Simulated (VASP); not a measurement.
# SiGe2N4 (P2_1/m) in VASP: single point with PBE0

Aim: the single point of SiGe2N4 with PBE0.

Program: VASP 6.6.1. These are calculated values, not measurements. Logs are shortened: lines on timing, memory, paths and dates and some standing lists are left out, and cuts for length are marked.

## Step 1: The cell of the first run

The structure is monoclinic, space group P2_1/m (No. 11). Conventional cell: a = 7.873 Å, b = 3.019 Å, c = 7.897 Å, α = 90.00°, β = 119.61°, γ = 90.00°. Within 2.3 Å of Si (site symmetry m) lie 4 N at 1.73 to 1.76 Å. Within 2.4 Å of Ge (site symmetry m) lie 4 N at 1.82 to 1.85 Å. Within 2.4 Å of Ge (site symmetry m) lie 4 N at 1.83 to 1.84 Å. N (site symmetry m) has 1 Si at 1.73 Å and 2 Ge at 1.83 Å within 2.3 Å. Within 2.3 Å of N (site symmetry m) lie 1 Si at 1.73 Å and 2 Ge at 1.83 Å. N (site symmetry m) has 2 Si at 1.76 Å and 1 Ge at 1.85 Å within 2.3 Å. N (site symmetry m) has 3 Ge at 1.82 to 1.84 Å within 2.4 Å.

## Step 2: Single point, PBE0

Input file POSCAR:

```
SiGe2N4
1.0
    7.9320061844      0.0000000000      0.0140370444
    0.0000000000      3.0185033197      0.0000000000
   -3.9538272634      0.0000000000      6.8081239431
Si Ge N
2 4 8
Direct
    0.4089316143      0.2500000000      0.1746471430
    0.5910683857      0.7500000000      0.8253528570
    0.1773753880      0.7500000000      0.7721103904
    0.2372103269      0.7500000000      0.4046666318
    0.7627896731      0.2500000000      0.5953333682
    0.8226246120      0.2500000000      0.2278896096
    0.6581783573      0.2500000000      0.3285702482
    0.3418216427      0.7500000000      0.6714297518
    0.3056425423      0.2500000000      0.3231387434
    0.3400491184      0.7500000000      0.0416406981
    0.9714848340      0.7500000000      0.3001350814
    0.0285151660      0.2500000000      0.6998649186
    0.6943574577      0.7500000000      0.6768612566
    0.6599508816      0.2500000000      0.9583593019
```

Input file INCAR.step1:

```
SYSTEM = SiGe2N4
  PREC = Accurate
  ENCUT = 520
  EDIFF = 1E-5
  ISMEAR = 0
  SIGMA = 0.01
  LREAL = .FALSE.
  LASPH = .TRUE.
  NELM = 60
  ALGO = Normal
  ISIF = 2
  LWAVE = .TRUE.
  LCHARG = .FALSE.
  NBANDS = 65
  GGA = PE
  KPAR = 8
```

Input file INCAR.step2:

```
SYSTEM = SiGe2N4
  PREC = Accurate
  ENCUT = 520
  EDIFF = 1E-6
  ISMEAR = 0
  SIGMA = 0.01
  LREAL = .FALSE.
  LASPH = .TRUE.
  NELM = 60
  ALGO = Normal
  ISIF = 2
  LWAVE = .FALSE.
  LCHARG = .FALSE.
  GGA = PE
  LHFCALC = .TRUE.
  AEXX = 0.25
  PRECFOCK = Fast
  NBANDS = 65
  ISTART = 1
  KPAR = 8
```

Input file KPOINTS:

```
Automatic mesh
0
G
  2 6 2
  0 0 0
```

Potentials or basis: VASP PAW PBE potentials, release 64 (Si, Ge_d, N).

On the command line:

```
$ cat potpaw_PBE.64/Si/POTCAR potpaw_PBE.64/Ge_d/POTCAR potpaw_PBE.64/N/POTCAR > POTCAR
$ cp INCAR.step1 INCAR
$ mpirun -np 8 vasp_std > vasp.out
$ cp INCAR.step2 INCAR
$ mpirun -np 8 vasp_std > vasp.out
```

OUTCAR:

```text
SYSTEM = SiGe2N4
   PREC = Accurate
   ENCUT = 520
   EDIFF = 1E-6
   ISMEAR = 0
   LREAL = .FALSE.
   LASPH = .TRUE.
   NELM = 60
   ISIF = 2
   GGA = PE
   LHFCALC = .TRUE.
   AEXX = 0.25
   PRECFOCK = Fast
   ISTART = 1

 ion  position               nearest neighbor table
   1  0.409  0.250  0.175-   7 1.73   9 1.73  10 1.76  10 1.76
   2  0.591  0.750  0.825-   8 1.73  13 1.73  14 1.76  14 1.76
   3  0.177  0.750  0.772-  12 1.82  12 1.82   8 1.83  10 1.85
   4  0.237  0.750  0.405-   9 1.83   9 1.83   8 1.83  11 1.84
   5  0.763  0.250  0.595-  13 1.83  13 1.83   7 1.83  12 1.84
   6  0.823  0.250  0.228-  11 1.82  11 1.82   7 1.83  14 1.85
   7  0.658  0.250  0.329-   1 1.73   5 1.83   6 1.83
   8  0.342  0.750  0.671-   2 1.73   4 1.83   3 1.83
   9  0.306  0.250  0.323-   1 1.73   4 1.83   4 1.83
  10  0.340  0.750  0.042-   1 1.76   1 1.76   3 1.85
  11  0.971  0.750  0.300-   6 1.82   6 1.82   4 1.84
  12  0.029  0.250  0.700-   3 1.82   3 1.82   5 1.84
  13  0.694  0.750  0.677-   2 1.73   5 1.83   5 1.83
  14  0.660  0.250  0.958-   2 1.76   2 1.76   6 1.85

  LATTYP: Found a simple monoclinic cell.
 ALAT       =     7.8729474565
 B/A-ratio  =     0.3834019389
 C/A-ratio  =     1.0030967373
 COS(beta)  =    -0.4940404171

  Lattice vectors:

 A1 = (  -3.9538272634,   0.0000000000,   6.8081239431)
 A2 = (   0.0000000000,   3.0185033197,   0.0000000000)
 A3 = (  -3.9781789210,   0.0000000000,  -6.8221609875)

Analysis of symmetry for initial positions (statically):
=====================================================================
 Subroutine PRICEL returns:
 Original cell was already a primitive cell.

 Routine SETGRP: Setting up the symmetry group for a
 simple monoclinic supercell.

 Subroutine GETGRP returns: Found  4 space group operations
 (whereof  2 operations were pure point group operations)
 out of a pool of  4 trial point group operations.

The static configuration has the point symmetry S_2 .
 The point group associated with its full space group is C_2h.

Analysis of symmetry for dynamics (positions and initial velocities):
=====================================================================
 Subroutine PRICEL returns:
 Original cell was already a primitive cell.

 Routine SETGRP: Setting up the symmetry group for a
 simple monoclinic supercell.

 Subroutine GETGRP returns: Found  4 space group operations
 (whereof  2 operations were pure point group operations)
 out of a pool of  4 trial point group operations.

The dynamic configuration has the point symmetry S_2 .
 The point group associated with its full space group is C_2h.

 Subroutine INISYM returns: Found  4 space group operations
 (whereof  2 operations are pure point group operations),
 and found     1 'primitive' translations

----------------------------------------------------------------------------------------

                                     Primitive cell

  volume of cell :     163.1730

  direct lattice vectors                    reciprocal lattice vectors
     7.932006184  0.000000000  0.014037044     0.125942075  0.000000000  0.073141032
     0.000000000  3.018503320  0.000000000     0.000000000  0.331290012  0.000000000
    -3.953827263  0.000000000  6.808123943    -0.000259668  0.000000000  0.146732540

  length of vectors
     7.932018605  3.018503320  7.872947457     0.145640024  0.331290012  0.146732769

  position of ions in fractional coordinates (direct lattice)
     0.408931614  0.250000000  0.174647143
     0.591068386  0.750000000  0.825352857
     0.177375388  0.750000000  0.772110390
     0.237210327  0.750000000  0.404666632
     0.762789673  0.250000000  0.595333368
     0.822624612  0.250000000  0.227889610
     0.658178357  0.250000000  0.328570248
     0.341821643  0.750000000  0.671429752
     0.305642542  0.250000000  0.323138743
     0.340049118  0.750000000  0.041640698
     0.971484834  0.750000000  0.300135081
     0.028515166  0.250000000  0.699864919
     0.694357458  0.750000000  0.676861257
     0.659950882  0.250000000  0.958359302

[... 34 lines left out ...]

  Shift w.r.t. Gamma in fractional coordinates (k-lattice)
     0.000000000  0.000000000  0.000000000

 Subroutine IBZKPT returns following result:
 ===========================================

 Found     16 irreducible k-points:

 Following reciprocal coordinates:
            Coordinates               Weight
  0.000000  0.000000  0.000000      1.000000
  0.500000  0.000000 -0.000000      1.000000
  0.000000  0.166667  0.000000      2.000000
  0.500000  0.166667 -0.000000      2.000000
  0.000000  0.333333  0.000000      2.000000
  0.500000  0.333333 -0.000000      2.000000
[... 8 lines left out ...]
 -0.000000  0.500000  0.500000      1.000000
  0.500000  0.500000  0.500000      1.000000
   k-points           NKPTS =     16   k-points in BZ     NKDIM =     24   number of bands    NBANDS=     65
   number of dos      NEDOS =    301   number of ions     NIONS =     14
   total plane-waves  NPLWV =  86400
   dimension x,y,z NGX =    60 NGY =   24 NGZ =   60
   dimension x,y,z NGXF=   120 NGYF=   48 NGZF=  120
   ions per type =               2   4   8
   NGX,Y,Z   is equivalent  to a cutoff of  12.58, 13.22, 12.67 a.u.
   NGXF,Y,Z  is equivalent  to a cutoff of  25.15, 26.44, 25.34 a.u.
 SYSTEM =  SiGe2N4
   PREC   = accura    normal or accurate (medium, high low for compatibility)
   ISTART =      1    job   : 0-new  1-cont  2-samecut
   ICHARG =      0    charge: 1-file 2-atom 10-const
   ISPIN  =      1    spin polarized calculation?
   LNONCOLLINEAR =      F non collinear calculations
   LSORBIT =      F    spin-orbit coupling
   LASPH  =      T    aspherical Exc in radial PAW
   ENCUT  =  520.0 eV  38.22 Ry    6.18 a.u.  14.75  5.61 14.64*2*pi/ulx,y,z
   NELM   =     60;   NELMIN=  2; NELMDL=  0     # of ELM steps
   EDIFF  = 0.1E-05   stopping-criterion for ELM
   LREAL  =      F    real-space projection
   EDIFFG = 0.1E-04   stopping-criterion for IOM
   NSW    =      0    number of steps for IOM
   IBRION =     -1    ionic relax: 0-MD 1-quasi-New 2-CG
   NFREE  =      0    steps in history (QN), initial steepest desc. (CG)
   ISIF   =      2    stress and relaxation
   ISYM   =      3    0-nonsym 1-usesym 2-fastsym
   POTIM  = 0.5000    time-step for ionic-motion
   TEBEG  =    0.0;   TEEND  =   0.0 temperature during run
   PSTRESS=    0.0 pullay stress
   NELECT =     104.0000    total number of electrons
   NUPDOWN=      -1.0000    fix difference up-down
   EMIN   =  10.00;   EMAX   =-10.00  energy-range for DOS
   EFERMI =   0.00;   METHOD = LEGACY
   ISMEAR =     0;   SIGMA  =   0.01  broadening in eV -4-tet -1-fermi 0-gaus
   EFERMI_NEDOS =   21; number of points for ismear=-14 and -15
   IALGO  =     38    algorithm
   IMIX   =      1    mixing-type and parameters
     AMIX     =   0.40;   BMIX     =  1.00
     AMIX_MAG =   1.60;   BMIX_MAG =  1.00
  volume/ion in A,a.u.               =      11.66        78.65
  Fermi-wavevector in a.u.,A,eV,Ry     =   1.408867  2.662372 27.006271  1.984905
  Thomas-Fermi vector in A             =   2.530981
   LORBIT       =      0    0 simple, 1 ext, 2 COOP (PROOUT), +10 PAW based schemes
   GGA     = PE    functional components
   LHFCALC =     T    Hartree Fock is set to
   PRECFOCK=fast      Normal, Fast or Accurate (Low or Medium for compatibility)
   ENCUT4O =  -1.0   cutoff for four orbital integrals eV
   NKREDX  =     1    reduce k-point grid by
   NKREDY  =     1    reduce k-point grid by
   NKREDZ  =     1    reduce k-point grid by
   AEXX    =    0.2500 exact exchange contribution
   HFSCREEN=    0.0000 screening length (either q_TF or 0.3 A-1)
   HFSCREENC=   0.0000 screening length for correlation (either q_TF or 0.3 A-1)
   ENCUTFOCK=  -1.0 apply spherical cutoff to Coloumb kernel
   IVDW    =     0    specifies the selected vdW correction
   LEPSILON=     F    determine dielectric tensor
   LRPA    =     F    only Hartree local field effects (RPA)
 non-spin polarized calculation
 Gauss-broadening in eV      SIGMA  =   0.01
  energy-cutoff  :      520.00
  volume of cell :      163.17
 maximum number of plane-waves:      4423
 NGX is ok and might be reduce to    60
  NGX = 36; NGY = 14; NGZ = 36

 number of electron     103.9999966 magnetization

 Free energy of the ion-electron system (eV)
  ---------------------------------------------------
  ext. energy  EPLUGINS =         0.00000000
  ---------------------------------------------------
  free energy    TOTEN  =      -130.91885845 eV

  energy without entropy =     -130.91885845  energy(sigma->0) =     -130.91885845

 E-fermi :   4.3200     XC(G=0):  -8.5432

 val. band max:        4.2702417719   @ k =   0.0000   0.1667   0.0000
 cond. band min:       9.5558383350   @ k =   0.0000   0.0000   0.0000
 fundamental gap:      5.2855965630
 Fermi energy:         4.3200100680

 k-point     1 :       0.0000    0.0000    0.0000
  band No.  band energies     occupation
      1     -22.8259      2.00000
      2     -22.8181      2.00000
      3     -22.7926      2.00000
      4     -22.7707      2.00000
      5     -22.7330      2.00000
      6     -22.7259      2.00000
[... 1061 lines left out ...]
     63      14.0689      0.00000
     64      14.0689      0.00000
 [bands above 64 left out]

------------------------ aborting loop because EDIFF is reached ----------------------------------------

  FORCE on cell =-STRESS in cart. coord.  units (eV):
  Direction    XX          YY          ZZ          XY          YZ          ZX
  --------------------------------------------------------------------------------------
  -------------------------------------------------------------------------------------
  Total       -1.5498875     -1.5154061     -1.4124887      0.0000000      0.0000000     -0.0182224
  in kB      -15.2181723    -14.8796026    -13.8690682      0.0000000      0.0000000     -0.1789239
  external PRESSURE =     -14.6556144 kB  Pullay stress =       0.0000000 kB

 VOLUME and BASIS-vectors are now :
 -----------------------------------------------------------------------------
  energy-cutoff  :      520.00
  volume of cell :      163.17
      direct lattice vectors                 reciprocal lattice vectors
     7.932006184  0.000000000  0.014037044     0.125942075  0.000000000  0.073141032
     0.000000000  3.018503320  0.000000000     0.000000000  0.331290012  0.000000000
    -3.953827263  0.000000000  6.808123943    -0.000259668  0.000000000  0.146732540

 POSITION                                       TOTAL-FORCE (eV/Angst)
 -----------------------------------------------------------------------------------
      2.55312      0.75463      1.19476         0.013154     -0.000000      0.052523
      1.42506      2.26388      5.62740        -0.013154     -0.000000     -0.052523
     -1.64585      2.26388      5.25911         0.021357      0.000000     -0.006070
      0.28157      2.26388      2.75835         0.051325     -0.000000     -0.003492
      3.69661      0.75463      4.06381        -0.051325     -0.000000      0.003492
      5.62403      0.75463      1.56305        -0.021357     -0.000000      0.006070
      3.92156      0.75463      2.24619         0.052415     -0.000000      0.033975
      0.05661      2.26388      4.57598        -0.052415      0.000000     -0.033975
      1.14672      0.75463      2.20426        -0.078246     -0.000000      0.035020
      2.53263      2.26388      0.28827        -0.028165     -0.000000     -0.046080
      6.51914      2.26388      2.05699        -0.032788     -0.000000     -0.039037
     -2.54096      0.75463      4.76517         0.032788      0.000000      0.039037
      2.83146      2.26388      4.61790         0.078246      0.000000     -0.035020
      1.44555      0.75463      6.53389         0.028165     -0.000000      0.046080
 -----------------------------------------------------------------------------------
    total drift:                                0.000046     -0.000002      0.000007

  FREE ENERGIE OF THE ION-ELECTRON SYSTEM (eV)
  ---------------------------------------------------
  free  energy   TOTEN  =      -130.9188584508 eV

  energy  without entropy=     -130.9188584508  energy(sigma->0) =     -130.91885845
```

It took 23 min on 8 MPI ranks of Intel Xeon 6975P-C (Granite Rapids), shared host; peak memory 0.47 GiB.

What came out:

```
Free energy            : -130.9189 eV
Pressure               : -1.5 GPa
Largest force          : 0.086 eV/Å
Band gap on the k mesh : 5.29 eV (least direct gap 5.34 eV)
```

Forces on the atoms (eV/Å):
```
Si   0.013  0.000  0.053
Si  -0.013  0.000 -0.053
Ge   0.021  0.000 -0.006
Ge   0.051  0.000 -0.003
Ge  -0.051  0.000  0.003
Ge  -0.021  0.000  0.006
N    0.052  0.000  0.034
N   -0.052  0.000 -0.034
N   -0.078  0.000  0.035
N   -0.028  0.000 -0.046
N   -0.033  0.000 -0.039
N    0.033  0.000  0.039
N    0.078  0.000 -0.035
N    0.028  0.000  0.046
```

Stress tensor (GPa, compression positive):
```
-1.52  0.00 -0.02
 0.00 -1.49  0.00
-0.02  0.00 -1.39
```

Caveat: the k points lie up to 0.46 Å⁻¹ apart; the PAW data sets were made with another functional, which shifts forces and pressure a little. A k mesh can miss the band edges.
